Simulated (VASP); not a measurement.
# HgC2S2N2 (C2/m) in VASP: relaxation of cell and atoms with PBEsol

Aim: the relaxation of cell and atoms of HgC2S2N2 with PBEsol.

All numbers are computed with VASP 6.6.1; they aren't measurements. Logs are shortened: lines on timing, memory, paths and dates and some standing lists are left out, and cuts for length are marked.

## Step 1: The cell of the first run

It takes space group C2/m (No. 12, monoclinic). The conventional cell has a = 10.883 Å, b = 4.006 Å, c = 6.444 Å, α = 90.00°, β = 95.89°, γ = 90.00°. Hg (site symmetry 2/m) has 2 S at 2.43 Å and 4 N at 2.75 Å and 2 C at 3.11 Å within 3.2 Å. C (site symmetry m) has 1 N at 1.18 Å and 1 S at 1.66 Å within 1.7 Å. Within 2.2 Å of S (site symmetry m) lie 1 C at 1.66 Å. Within 1.6 Å of N (site symmetry m) lie 1 C at 1.18 Å.

## Step 2: Relaxation of cell and atoms, PBEsol

INCAR

```
ALGO = Normal
EDIFF = 1E-6
EDIFFG = -0.02
ENCUT = 600
GGA = PS
IBRION = 2
ISIF = 3
ISMEAR = 0
LASPH = T
LCHARG = F
LREAL = F
LWAVE = F
NELM = 80
NSW = 70
PREC = Accurate
SIGMA = 0.02
```

KPOINTS

```
k-points
0
Gamma
  6 6 4
```

POSCAR

```
HgC2S2N2
1.0
    5.4416647892     -2.0028447655     -0.0291603838
    5.4416647892      2.0028447655     -0.0291603838
   -0.6266976189      0.0000000000      6.4137613688
Hg C S N
1 2 2 2
Direct
    0.0000000000      0.0000000000      0.0000000000
    0.2670591063      0.2670591063      0.2234310163
    0.7329408937      0.7329408937      0.7765689837
    0.1337483458      0.1337483458      0.3264127392
    0.8662516542      0.8662516542      0.6735872608
    0.3637958271      0.3637958271      0.1567943673
    0.6362041729      0.6362041729      0.8432056327
```

Potentials or basis: VASP PAW PBE potentials, release 64 (Hg, C, S, N).

Run with:

```
cat potpaw_PBE.64/Hg/POTCAR potpaw_PBE.64/C/POTCAR potpaw_PBE.64/S/POTCAR potpaw_PBE.64/N/POTCAR > POTCAR
mpirun -np 1 vasp_std > vasp.out
```

OUTCAR:

```text
EDIFF = 1E-6
   EDIFFG = -0.02
   ENCUT = 600
   GGA = PS
   IBRION = 2
   ISIF = 3
   ISMEAR = 0
   LASPH = T
   LREAL = F
   NELM = 80
   NSW = 70
   PREC = Accurate

 ion  position               nearest neighbor table
   1  0.000  0.000  0.000-   4 2.43   5 2.43   7 2.75   7 2.75   6 2.75   6 2.75
   2  0.267  0.267  0.223-   6 1.18   4 1.66
   3  0.733  0.733  0.777-   7 1.18   5 1.66
   4  0.134  0.134  0.326-   2 1.66   1 2.43
   5  0.866  0.866  0.674-   3 1.66   1 2.43
   6  0.364  0.364  0.157-   2 1.18   1 2.75   1 2.75
   7  0.636  0.636  0.843-   3 1.18   1 2.75   1 2.75

  LATTYP: Found a base centered monoclinic cell.
 ALAT       =    10.8834858397
 B/A-ratio  =     0.3680520736
 C/A-ratio  =     0.5921178638
 COS(beta)  =    -0.1025801180

  Lattice vectors:

 A1 = (   5.4416647892,  -2.0028447655,  -0.0291603838)
 A2 = (   5.4416647892,   2.0028447655,  -0.0291603838)
 A3 = (  -0.6266976189,   0.0000000000,   6.4137613688)

Analysis of symmetry for initial positions (statically):
=====================================================================
 Subroutine PRICEL returns:
 Original cell was already a primitive cell.

 Routine SETGRP: Setting up the symmetry group for a
 base centered monoclinic supercell.

 Subroutine GETGRP returns: Found  4 space group operations
 (whereof  4 operations were pure point group operations)
 out of a pool of  4 trial point group operations.

The static configuration has the point symmetry C_2h.

Analysis of symmetry for dynamics (positions and initial velocities):
=====================================================================
 Subroutine PRICEL returns:
 Original cell was already a primitive cell.

 Routine SETGRP: Setting up the symmetry group for a
 base centered monoclinic supercell.

 Subroutine GETGRP returns: Found  4 space group operations
 (whereof  4 operations were pure point group operations)
 out of a pool of  4 trial point group operations.

The dynamic configuration has the point symmetry C_2h.

 Subroutine INISYM returns: Found  4 space group operations
 (whereof  4 operations are pure point group operations),
 and found     1 'primitive' translations

----------------------------------------------------------------------------------------

                                     Primitive cell

  volume of cell :     139.7315

  direct lattice vectors                    reciprocal lattice vectors
     5.441664789 -2.002844765 -0.029160384     0.091931782 -0.249644909  0.008982783
     5.441664789  2.002844765 -0.029160384     0.091931782  0.249644909  0.008982783
    -0.626697619  0.000000000  6.413761369     0.000835942  0.000000000  0.155996431

  length of vectors
     5.798616487  5.798616487  6.444306386     0.266185506  0.266185506  0.155998671

  position of ions in fractional coordinates (direct lattice)
     0.000000000  0.000000000  0.000000000
     0.267059106  0.267059106  0.223431016
     0.732940894  0.732940894  0.776568984
     0.133748346  0.133748346  0.326412739
     0.866251654  0.866251654  0.673587261
     0.363795827  0.363795827  0.156794367
     0.636204173  0.636204173  0.843205633

  ion indices of the primitive-cell ions
   primitive index   ion index
                 1           1
                 2           2
                 3           3
                 4           4
                 5           5
                 6           6
                 7           7

----------------------------------------------------------------------------------------

 KPOINTS: k-points

Automatic generation of k-mesh.
 Grid dimensions read from file:
 generate k-points for:    6    6    4

 Generating k-lattice:

  Cartesian coordinates                     Fractional coordinates (reciprocal lattice)
     0.015321964 -0.041607485  0.001497131     0.166666667  0.000000000  0.000000000
     0.015321964  0.041607485  0.001497131     0.000000000  0.166666667  0.000000000
     0.000208985  0.000000000  0.038999108    -0.000000000 -0.000000000  0.250000000

  Length of vectors
     0.044364251  0.044364251  0.038999668

  Shift w.r.t. Gamma in fractional coordinates (k-lattice)
     0.000000000  0.000000000  0.000000000

 Subroutine IBZKPT returns following result:
 ===========================================

 Found     47 irreducible k-points:

 Following reciprocal coordinates:
            Coordinates               Weight
  0.000000  0.000000  0.000000      1.000000
  0.166667  0.000000  0.000000      4.000000
  0.333333 -0.000000  0.000000      4.000000
  0.500000 -0.000000  0.000000      2.000000
  0.166667  0.166667  0.000000      2.000000
  0.333333  0.166667  0.000000      4.000000
[... 16 lines left out ...]
 -0.333333  0.166667  0.250000      4.000000
 -0.166667  0.166667  0.250000      4.000000
 [... further k-points ...]
   k-points           NKPTS =     47   k-points in BZ     NKDIM =     47   number of bands    NBANDS=     25
   number of dos      NEDOS =    301   number of ions     NIONS =      7
   total plane-waves  NPLWV = 124416
   dimension x,y,z NGX =    48 NGY =   48 NGZ =   54
   dimension x,y,z NGXF=    96 NGYF=   96 NGZF=  108
   ions per type =               1   2   2   2
   NGX,Y,Z   is equivalent  to a cutoff of  13.76, 13.76, 13.93 a.u.
   NGXF,Y,Z  is equivalent  to a cutoff of  27.52, 27.52, 27.86 a.u.
 SYSTEM =  unknown system
   PREC   = accura    normal or accurate (medium, high low for compatibility)
   ISTART =      0    job   : 0-new  1-cont  2-samecut
   ICHARG =      2    charge: 1-file 2-atom 10-const
   ISPIN  =      1    spin polarized calculation?
   LNONCOLLINEAR =      F non collinear calculations
   LSORBIT =      F    spin-orbit coupling
   LASPH  =      T    aspherical Exc in radial PAW
   ENCUT  =  600.0 eV  44.10 Ry    6.64 a.u.  11.58 11.58 12.87*2*pi/ulx,y,z
   NELM   =     80;   NELMIN=  2; NELMDL= -5     # of ELM steps
   EDIFF  = 0.1E-05   stopping-criterion for ELM
   LREAL  =      F    real-space projection
   EDIFFG = -.2E-01   stopping-criterion for IOM
   NSW    =     70    number of steps for IOM
   IBRION =      2    ionic relax: 0-MD 1-quasi-New 2-CG
   NFREE  =      1    steps in history (QN), initial steepest desc. (CG)
   ISIF   =      3    stress and relaxation
   ISYM   =      2    0-nonsym 1-usesym 2-fastsym
   POTIM  = 0.5000    time-step for ionic-motion
   TEBEG  =    0.0;   TEEND  =   0.0 temperature during run
   PSTRESS=    0.0 pullay stress
   NELECT =      42.0000    total number of electrons
   NUPDOWN=      -1.0000    fix difference up-down
   EMIN   =  10.00;   EMAX   =-10.00  energy-range for DOS
   EFERMI =   0.00;   METHOD = LEGACY
   ISMEAR =     0;   SIGMA  =   0.02  broadening in eV -4-tet -1-fermi 0-gaus
   EFERMI_NEDOS =   21; number of points for ismear=-14 and -15
   IALGO  =     38    algorithm
   IMIX   =      4    mixing-type and parameters
     AMIX     =   0.40;   BMIX     =  1.00
     AMIX_MAG =   1.60;   BMIX_MAG =  1.00
  volume/ion in A,a.u.               =      19.96       134.71
  Fermi-wavevector in a.u.,A,eV,Ry     =   1.096629  2.072329 16.362305  1.202596
  Thomas-Fermi vector in A             =   2.232975
   LORBIT       =      0    0 simple, 1 ext, 2 COOP (PROOUT), +10 PAW based schemes
   GGA     = PS    functional components
   LHFCALC =     F    Hartree Fock is set to
   AEXX    =    0.0000 exact exchange contribution
   IVDW    =     0    specifies the selected vdW correction
   LEPSILON=     F    determine dielectric tensor
   LRPA    =     F    only Hartree local field effects (RPA)
 conjugate gradient relaxation of ions
 non-spin polarized calculation
 Gauss-broadening in eV      SIGMA  =   0.02
  energy-cutoff  :      600.00
  volume of cell :      139.73
 maximum number of plane-waves:      4686
 NGX is ok and might be reduce to    48
   NGX = 23   NGY = 23   NGZ = 25

--------------------------------------- Ionic step        1  -------------------------------------------

 number of electron      42.0000000 magnetization

 Free energy of the ion-electron system (eV)
  ---------------------------------------------------
  ext. energy  EPLUGINS =         0.00000000
  ---------------------------------------------------
  free energy    TOTEN  =       -43.39808478 eV

  energy without entropy =      -43.39808478  energy(sigma->0) =      -43.39808478

------------------------ aborting loop because EDIFF is reached ----------------------------------------

  FORCE on cell =-STRESS in cart. coord.  units (eV):
  Direction    XX          YY          ZZ          XY          YZ          ZX
  --------------------------------------------------------------------------------------
  -------------------------------------------------------------------------------------
  Total       -0.6219845     -0.2378923     -0.4963905      0.0000000      0.0000000     -0.1612514
  in kB       -7.1317433     -2.7276998     -5.6916685      0.0000000      0.0000000     -1.8489265
  external PRESSURE =      -5.1837038 kB  Pullay stress =       0.0000000 kB
[... 104 lines left out ...]
  FREE ENERGIE OF THE ION-ELECTRON SYSTEM (eV)
  ---------------------------------------------------
  free  energy   TOTEN  =       -43.4023030392 eV

  energy  without entropy=      -43.4023030392  energy(sigma->0) =      -43.40230304

[... ionic steps 4 to 57 ...]

--------------------------------------- Ionic step       58  -------------------------------------------

 number of electron      42.0000001 magnetization

------------------------ aborting loop because EDIFF is reached ----------------------------------------
[... 77 lines left out ...]
--------------------------------------- Ionic step       60  -------------------------------------------

 number of electron      42.0000001 magnetization

 Free energy of the ion-electron system (eV)
  ---------------------------------------------------
  ext. energy  EPLUGINS =         0.00000000
  ---------------------------------------------------
  free energy    TOTEN  =       -43.41929482 eV

  energy without entropy =      -43.41929482  energy(sigma->0) =      -43.41929482

 E-fermi :   0.3208     XC(G=0):  -8.5078

 val. band max:        0.1758299339   @ k =   0.5000   0.5000   0.0000
 cond. band min:       2.4073614915   @ k =   0.0000   0.0000   0.0000
 fundamental gap:      2.2315315576
 Fermi energy:         0.3208324123

 k-point     1 :       0.0000    0.0000    0.0000
  band No.  band energies     occupation
      1     -17.1757      2.00000
      2     -16.9432      2.00000
      3     -13.8281      2.00000
      4     -13.6102      2.00000
      5      -7.5695      2.00000
      6      -6.3481      2.00000
[... 661 lines left out ...]
     24       4.8838      0.00000
     25       5.0564      0.00000

 [... further k-points ...]

------------------------ aborting loop because EDIFF is reached ----------------------------------------

  FORCE on cell =-STRESS in cart. coord.  units (eV):
  Direction    XX          YY          ZZ          XY          YZ          ZX
  --------------------------------------------------------------------------------------
  -------------------------------------------------------------------------------------
  Total        0.0474597     -0.0464650     -0.0509930      0.0000000      0.0000000     -0.0972713
  in kB        0.5439452     -0.5325445     -0.5844408      0.0000000      0.0000000     -1.1148463
  external PRESSURE =      -0.1910133 kB  Pullay stress =       0.0000000 kB
[... 22 lines left out ...]
  FREE ENERGIE OF THE ION-ELECTRON SYSTEM (eV)
  ---------------------------------------------------
  free  energy   TOTEN  =       -43.4192948246 eV

  energy  without entropy=      -43.4192948246  energy(sigma->0) =      -43.41929482

 reached required accuracy - stopping structural energy minimisation
```

Run time: 69 min. Hardware: 1 thread of AMD EPYC 9R45 (Zen 5), shared host; peak memory 0.5 GiB.

Results:

| Property | Result |
| --- | --- |
| Free energy | -43.4193 eV |
| Relaxed volume | 19.97 Å³/atom |
| Relaxed cell | a = 5.711 Å, b = 5.711 Å, c = 6.567 Å, α = 95.23°, β = 95.23°, γ = 40.98° |
| Space group after relaxing (to 0.1 Å) | C2/m (No. 12) |
| Energy gained by relaxing | 3.0 meV/atom |
| Ionic steps | 60 |
| Pressure after relaxing | 0.0 GPa |
| Largest force after relaxing | 0.019 eV/Å |
| Band gap on the k mesh | 2.23 eV (least direct gap 2.40 eV) |

Forces on the atoms (eV/Å):
```
Hg   0.000  0.000  0.000
C    0.015  0.000  0.001
C   -0.015  0.000 -0.001
S   -0.009  0.000 -0.017
S    0.009  0.000  0.017
N    0.003  0.000 -0.002
N   -0.003  0.000  0.002
```

Step by step:
```
step  energy change (eV)  largest force (eV/Å)  pressure (GPa)  volume (Å³)
   1              0.0000                0.5895           -0.52       139.73
   3             -0.0042                0.1769           -0.78       139.56
   5             -0.0067                0.1309           -0.15       139.00
   7             -0.0092                0.1375            0.02       137.97
   9             -0.0096                0.1456            0.16       137.84
  11             -0.0128                0.1734           -0.20       137.37
  13             -0.0146                0.2061            0.23       136.91
  15             -0.0152                0.1046            0.17       136.76
  17             -0.0159                0.1179           -0.03       136.84
  19             -0.0161                0.1380           -0.15       136.89
  21             -0.0166                0.1235           -0.06       136.90
  23             -0.0168                0.1168           -0.01       136.91
  25             -0.0177                0.0671            0.20       136.91
  27             -0.0178                0.1001            0.08       136.99
  29             -0.0181                0.0643            0.00       137.20
  31             -0.0187                0.0741            0.03       137.56
  33             -0.0195                0.2737            0.22       139.18
  35             -0.0197                0.2014            0.16       138.76
  37             -0.0201                0.1155            0.06       139.05
  39             -0.0203                0.0504           -0.05       139.44
  41             -0.0205                0.0308           -0.10       139.51
  43             -0.0206                0.0605           -0.15       139.58
  45             -0.0208                0.0996            0.05       139.52
  47             -0.0209                0.0236            0.06       139.50
  49             -0.0210                0.0254            0.03       139.54
  51             -0.0210                0.1065           -0.14       139.72
  53             -0.0210                0.0651           -0.05       139.64
  55             -0.0211                0.0425           -0.05       139.68
  57             -0.0211                0.0413           -0.05       139.76
  59             -0.0212                0.0285           -0.04       139.77
  60             -0.0212                0.0191           -0.02       139.79
```

Final structure:
```yaml
crystal:
  lattice:
    - [5.34964, -1.99889, -0.02398]
    - [5.34964, 1.99889, -0.02398]
    - [-0.61004, 0.00000, 6.53910]
  atoms:
    - { symbol: Hg, position: [0.00000, 0.00000, 0.00000] }
    - { symbol: C, position: [0.27014, 0.27014, 0.21467] }
    - { symbol: C, position: [0.72986, 0.72986, 0.78533] }
    - { symbol: S, position: [0.13668, 0.13668, 0.31902] }
    - { symbol: S, position: [0.86332, 0.86332, 0.68098] }
    - { symbol: N, position: [0.36811, 0.36811, 0.14552] }
    - { symbol: N, position: [0.63189, 0.63189, 0.85448] }
```

Levels at points of the mesh, in eV from the valence-band top:
```
           k point  band 19  band 20  band 21  band 22  band 23  band 24
(0.00, 0.00, 0.00)    -0.90    -0.84    -0.17     2.23     4.08     4.38
(0.50, 0.00, 0.00)    -1.43    -1.34    -0.38     2.55     3.68     5.06
(0.50, 0.50, 0.00)    -1.05    -0.31     0.00     3.26     4.31     4.52
(0.00, 0.00, 0.50)    -0.91    -0.85    -0.10     3.06     4.40     4.72
(0.50, 0.00, 0.50)    -1.52    -1.28    -0.59     2.47     3.67     4.97
(0.50, 0.50, 0.50)    -1.12    -0.15    -0.14     2.84     4.34     4.53
```

Caveat: the PAW data sets were made with another functional, which shifts forces and pressure a little; spin-orbit coupling is left out, which moves the levels of the heavy elements.
